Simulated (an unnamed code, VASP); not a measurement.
# Sc4Te in VASP and in the unnamed code

```
Sc Te
1.0
     4.92129    0.00000    0.00000
     0.00000    4.92129    0.00000
     0.00000    0.00000    4.92129
Sc Te
4 1
Direct
  0.00000 0.50000 0.50000
  0.50000 0.00000 0.50000
  0.50000 0.50000 0.00000
  0.50000 0.50000 0.50000
  0.00000 0.00000 0.00000
```

Alike in both runs: task relaxation of cell and atoms; functional PBE; k mesh 4 × 4 × 4; occupations gaussian, width 0.1 eV; no spin polarisation.

|  | VASP | unnamed code |
| --- | --- | --- |
| version | VASP 6.6.1 | unnamed code |
| potentials or method | VASP PAW PBE potentials, release 64 (Sc_sv, Te), cutoff 600 eV | scalar-relativistic, plane waves, PAW |
| valence electrons in the cell | 50 | 60 |

The unnamed code gave:

- gap on the k mesh at the Fermi level, each at its own relaxed structure (eV): none
- relaxed volume (Å³/atom): 27.57
- relaxed length of the cell vector where the two differ most in proportion (Å): 5.166

Task: Which values does VASP return?

Result: gap on the k mesh at the Fermi level, each at its own relaxed structure (eV): none; relaxed volume (Å³/atom): 28.06; relaxed length of the cell vector where the two differ most in proportion (Å): 5.196.

A gap of «none» marks a metal or a gap that the smearing closes. VASP's potentials hold 50 valence electrons a cell and the unnamed code's 60, so a difference there can come from the potentials and not from the codes.

Neither program's run includes spin-orbit coupling. Noted on VASP's run: the volume moved by over 15 %.

Run times:

- unnamed code: 12 s of wall time on 1 thread of an Arm Neoverse V2, started by `dft run input.yaml --threads 1 --pin off --max-ram 2560MiB --backend cpu --events-out ev --progress --plain --runs-dir out`.

Each time is that of a single run on a shared host, so it is rough. The unnamed code's time covers its whole relaxation, of 4 steps. The unnamed code was a development build.
